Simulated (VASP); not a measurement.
# AlFe (CsCl type) in VASP: notebook

The runs below take AlFe (CsCl type) through single point, with HSE06.

All numbers are computed with VASP 6.6.1; they aren't measurements. Logs are shortened: lines on timing, memory, paths and dates and some standing lists are left out, and cuts for length are marked.

### 1 The cell of the first run

It takes space group R3m (No. 160, trigonal). Conventional cell: a = 4.059 Å, b = 4.059 Å, c = 4.971 Å, α = 90.00°, β = 90.00°, γ = 120.00°. Within 3.2 Å of Fe (site symmetry 3m) lie 8 Al at 2.43 to 2.55 Å and 6 Fe at 2.87 Å. Within 3.2 Å of Al (site symmetry 3m) lie 8 Fe at 2.43 to 2.55 Å and 6 Al at 2.87 Å.

### 2 Single point, HSE06

POSCAR reads:

```
AlFe
1.0
    2.8700000000      0.0000000000      0.0000000000
    0.0000000000      2.8700000000      0.0000000000
    0.0000000000      0.0000000000      2.8700000000
Fe Al
1 1
Direct
    0.0120700405      0.0120700405      0.0120700405
    0.5000000000      0.5000000000      0.5000000000
```

INCAR.step1 reads:

```
  PREC = Accurate
  ENCUT = 510
  EDIFF = 1E-5
  ISMEAR = -1
  SIGMA = 0.1
  LREAL = False
  LASPH = True
  NELM = 120
  ALGO = Normal
  ISIF = 2
  LWAVE = True
  LCHARG = False
  NBANDS = 16
  GGA = PE
  GGA_COMPAT = False
```

INCAR.step2 reads:

```
  PREC = Accurate
  ENCUT = 510
  EDIFF = 1E-6
  ISMEAR = -1
  SIGMA = 0.1
  LREAL = False
  LASPH = True
  NELM = 120
  ALGO = Normal
  ISIF = 2
  LWAVE = False
  LCHARG = False
  GGA = PE
  LHFCALC = True
  HFSCREEN = 0.2079
  PRECFOCK = Normal
  NBANDS = 16
  ISTART = 1
  GGA_COMPAT = False
```

KPOINTS reads:

```
Automatic mesh
0
Gamma
  4 4 4
```

Potentials or basis: VASP PAW PBE potentials, release 64 (Fe_sv, Al).

Command:

```console
$ cat potpaw_PBE.64/Fe_sv/POTCAR potpaw_PBE.64/Al/POTCAR > POTCAR
$ cp INCAR.step1 INCAR
$ mpirun -np 1 vasp_std > vasp.out
$ cp INCAR.step2 INCAR
$ mpirun -np 1 vasp_std > vasp.out
```

OUTCAR:

```text
PREC = Accurate
   ENCUT = 510
   EDIFF = 1E-6
   ISMEAR = -1
   LREAL = False
   LASPH = True
   NELM = 120
   ISIF = 2
   GGA = PE
   LHFCALC = True
   HFSCREEN = 0.2079
   PRECFOCK = Normal
   ISTART = 1

 ion  position               nearest neighbor table
   1  0.012  0.012  0.012-   2 2.43   2 2.47   2 2.47   2 2.47   2 2.51   2 2.51   2 2.51   2 2.55

   2  0.500  0.500  0.500-   1 2.43   1 2.47   1 2.47   1 2.47   1 2.51   1 2.51   1 2.51   1 2.55

  LATTYP: Found a simple cubic cell.
 ALAT       =     2.8700000000

  Lattice vectors:

 A1 = (   2.8700000000,   0.0000000000,   0.0000000000)
 A2 = (   0.0000000000,   2.8700000000,   0.0000000000)
 A3 = (   0.0000000000,   0.0000000000,   2.8700000000)

Analysis of symmetry for initial positions (statically):
=====================================================================
 Subroutine PRICEL returns:
 Original cell was already a primitive cell.

 Routine SETGRP: Setting up the symmetry group for a
 simple cubic supercell.

 Subroutine GETGRP returns: Found  6 space group operations
 (whereof  6 operations were pure point group operations)
 out of a pool of 48 trial point group operations.

The static configuration has the point symmetry C_3v.

Analysis of symmetry for dynamics (positions and initial velocities):
=====================================================================
 Subroutine PRICEL returns:
 Original cell was already a primitive cell.

 Routine SETGRP: Setting up the symmetry group for a
 simple cubic supercell.

 Subroutine GETGRP returns: Found  6 space group operations
 (whereof  6 operations were pure point group operations)
 out of a pool of 48 trial point group operations.

The dynamic configuration has the point symmetry C_3v.

 Subroutine INISYM returns: Found  6 space group operations
 (whereof  6 operations are pure point group operations),
 and found     1 'primitive' translations

----------------------------------------------------------------------------------------

                                     Primitive cell

  volume of cell :      23.6399

  direct lattice vectors                    reciprocal lattice vectors
[... 77 lines left out ...]
   EDIFFG = 0.1E-04   stopping-criterion for IOM
   NSW    =      0    number of steps for IOM
   IBRION =     -1    ionic relax: 0-MD 1-quasi-New 2-CG
   NFREE  =      0    steps in history (QN), initial steepest desc. (CG)
   ISIF   =      2    stress and relaxation
   ISYM   =      3    0-nonsym 1-usesym 2-fastsym
   POTIM  = 0.5000    time-step for ionic-motion
   TEBEG  =    0.0;   TEEND  =   0.0 temperature during run
   PSTRESS=    0.0 pullay stress
   NELECT =      19.0000    total number of electrons
   NUPDOWN=      -1.0000    fix difference up-down
   EMIN   =  10.00;   EMAX   =-10.00  energy-range for DOS
   EFERMI =   0.00;   METHOD = LEGACY
   ISMEAR =    -1;   SIGMA  =   0.10  broadening in eV -4-tet -1-fermi 0-gaus
   EFERMI_NEDOS =   21; number of points for ismear=-14 and -15
   IALGO  =     38    algorithm
   IMIX   =      1    mixing-type and parameters
     AMIX     =   0.40;   BMIX     =  1.00
     AMIX_MAG =   1.60;   BMIX_MAG =  1.00
  volume/ion in A,a.u.               =      11.82        79.76
  Fermi-wavevector in a.u.,A,eV,Ry     =   1.522103  2.876358 31.521958  2.316799
  Thomas-Fermi vector in A             =   2.630728
   LORBIT       =      0    0 simple, 1 ext, 2 COOP (PROOUT), +10 PAW based schemes
   GGA     = PE    functional components
   LHFCALC =     T    Hartree Fock is set to
   PRECFOCK=normal    Normal, Fast or Accurate (Low or Medium for compatibility)
   ENCUT4O =  -1.0   cutoff for four orbital integrals eV
   NKREDX  =     1    reduce k-point grid by
   NKREDY  =     1    reduce k-point grid by
   NKREDZ  =     1    reduce k-point grid by
   AEXX    =    0.2500 exact exchange contribution
   HFSCREEN=    0.2079 screening length (either q_TF or 0.3 A-1)
   HFSCREENC=   0.2079 screening length for correlation (either q_TF or 0.3 A-1)
   ENCUTFOCK=  -1.0 apply spherical cutoff to Coloumb kernel
   IVDW    =     0    specifies the selected vdW correction
   LEPSILON=     F    determine dielectric tensor
   LRPA    =     F    only Hartree local field effects (RPA)
 non-spin polarized calculation
  energy-cutoff  :      510.00
  volume of cell :       23.64
 maximum number of plane-waves:       630
 NGX is ok and might be reduce to    24
  NGX = 16; NGY = 16; NGZ = 16

 number of electron      18.9999986 magnetization

 Free energy of the ion-electron system (eV)
  ---------------------------------------------------
  ext. energy  EPLUGINS =         0.00000000
  ---------------------------------------------------
  free energy    TOTEN  =       -15.22979400 eV

  energy without entropy =      -15.19622365  energy(sigma->0) =      -15.21300883

 E-fermi :  10.3648     XC(G=0): -10.1381

 val. band max:       10.3228306230   @ k =   0.2500   0.0000   0.0000
 cond. band min:      10.4220922420   @ k =   0.5000   0.0000   0.0000
 fundamental gap:      0.0992616190
 Fermi energy:        10.3647629847

 k-point     1 :       0.0000    0.0000    0.0000
  band No.  band energies     occupation
      1     -80.7505      2.00000
      2     -45.1748      2.00000
      3     -45.1748      2.00000
      4     -45.1744      2.00000
      5      -0.9023      2.00000
      6       8.1976      2.00000
[... 224 lines left out ...]
      3     -45.2544      2.00000
      4     -45.2542      2.00000
      5       6.4117      2.00000
      6       6.4169      2.00000
[... 8 lines left out ...]
     15      17.8260      0.00000
     16      17.8586      0.00000

------------------------ aborting loop because EDIFF is reached ----------------------------------------

  FORCE on cell =-STRESS in cart. coord.  units (eV):
  Direction    XX          YY          ZZ          XY          YZ          ZX
  --------------------------------------------------------------------------------------
  -------------------------------------------------------------------------------------
  Total       -1.7188817     -1.7188817     -1.7188817      0.0260204      0.0260204      0.0260204
  in kB     -116.4959673   -116.4959673   -116.4959673      1.7635122      1.7635122      1.7635122
  external PRESSURE =    -116.4959673 kB  Pullay stress =       0.0000000 kB

 VOLUME and BASIS-vectors are now :
 -----------------------------------------------------------------------------
  energy-cutoff  :      510.00
  volume of cell :       23.64
      direct lattice vectors                 reciprocal lattice vectors
     2.870000000  0.000000000  0.000000000     0.348432056  0.000000000  0.000000000
     0.000000000  2.870000000  0.000000000     0.000000000  0.348432056  0.000000000
     0.000000000  0.000000000  2.870000000     0.000000000  0.000000000  0.348432056

 POSITION                                       TOTAL-FORCE (eV/Angst)
 -----------------------------------------------------------------------------------
      0.03464      0.03464      0.03464        -0.250406     -0.250406     -0.250406
      1.43500      1.43500      1.43500         0.250406      0.250406      0.250406
 -----------------------------------------------------------------------------------
    total drift:                                0.000890      0.000890      0.000878

  FREE ENERGIE OF THE ION-ELECTRON SYSTEM (eV)
  ---------------------------------------------------
  free  energy   TOTEN  =       -15.2297940045 eV

  energy  without entropy=      -15.1962236469  energy(sigma->0) =      -15.21300883
```

OUTCAR.step1:

```text
PREC = Accurate
   ENCUT = 510
   EDIFF = 1E-5
   ISMEAR = -1
   LREAL = False
[... 456 lines left out ...]
      0.03464      0.03464      0.03464        -0.277346     -0.277346     -0.277346
      1.43500      1.43500      1.43500         0.277346      0.277346      0.277346
 -----------------------------------------------------------------------------------
    total drift:                                0.001264      0.001264      0.001253

  FREE ENERGIE OF THE ION-ELECTRON SYSTEM (eV)
  ---------------------------------------------------
  free  energy   TOTEN  =       -12.8236355432 eV

  energy  without entropy=      -12.7641629170  energy(sigma->0) =      -12.79389923
```

OSZICAR.step1:

```text
N       E                     dE             d eps       ncg     rms          rms(c)
DAV:   1     0.155028611188E+03    0.15503E+03   -0.10442E+04   520   0.140E+03
DAV:   2    -0.867731226773E+01   -0.16371E+03   -0.15698E+03   432   0.432E+02
DAV:   3    -0.146612768840E+02   -0.59840E+01   -0.59265E+01   552   0.926E+01
DAV:   4    -0.147815521659E+02   -0.12028E+00   -0.12027E+00   440   0.145E+01
DAV:   5    -0.147870820525E+02   -0.55299E-02   -0.55298E-02   544   0.303E+00    0.148E+01
DAV:   6    -0.172518108117E+02   -0.24647E+01   -0.31800E+01   440   0.105E+02    0.259E+01
DAV:   7    -0.128297014402E+02    0.44221E+01   -0.13460E+01   448   0.690E+01    0.314E+00
DAV:   8    -0.128345558118E+02   -0.48544E-02   -0.15991E-01   448   0.316E+00    0.219E+00
DAV:   9    -0.128245582893E+02    0.99975E-02   -0.27318E-02   576   0.198E+00    0.401E-01
DAV:  10    -0.128236599706E+02    0.89832E-03   -0.19493E-03   520   0.829E-01    0.168E-01
DAV:  11    -0.128236361374E+02    0.23833E-04   -0.92744E-05   584   0.105E-01    0.718E-03
DAV:  12    -0.128236355432E+02    0.59421E-06   -0.21831E-06   288   0.212E-02
   1 F= -.12823636E+02 E0= -.12793899E+02  d E =-.594726E-01
```

It took 2 min on 1 thread of AMD EPYC 9R45 (Zen 5), shared host; peak memory 0.21 GiB.

What came out:

| Property | Result |
| --- | --- |
| Free energy | -15.2298 eV |
| Pressure | -11.6 GPa |
| Largest force | 0.434 eV/Å |
| Band gap on the k mesh | zero (an odd number of electrons rules out a gap without spin polarisation) |

Forces in eV/Å, atoms in the order of the input:
```
Fe  -0.250 -0.250 -0.250
Al   0.250  0.250  0.250
```

Stress tensor (GPa, compression positive):
```
-11.65   0.18   0.18
  0.18 -11.65   0.18
  0.18   0.18 -11.65
```

Caveat: the k points lie up to 0.55 Å⁻¹ apart, too coarse for converged energies and pressures of a metal; the PAW data sets were made with another functional, which shifts forces and pressure a little; the run has no spin polarisation. Spin polarisation is off, so any magnetic state and its effect on volume and gap are missing.

[end of part 1 of 2]

The gap in the log of VASP goes by the Fermi energy; the results here count the filled bands.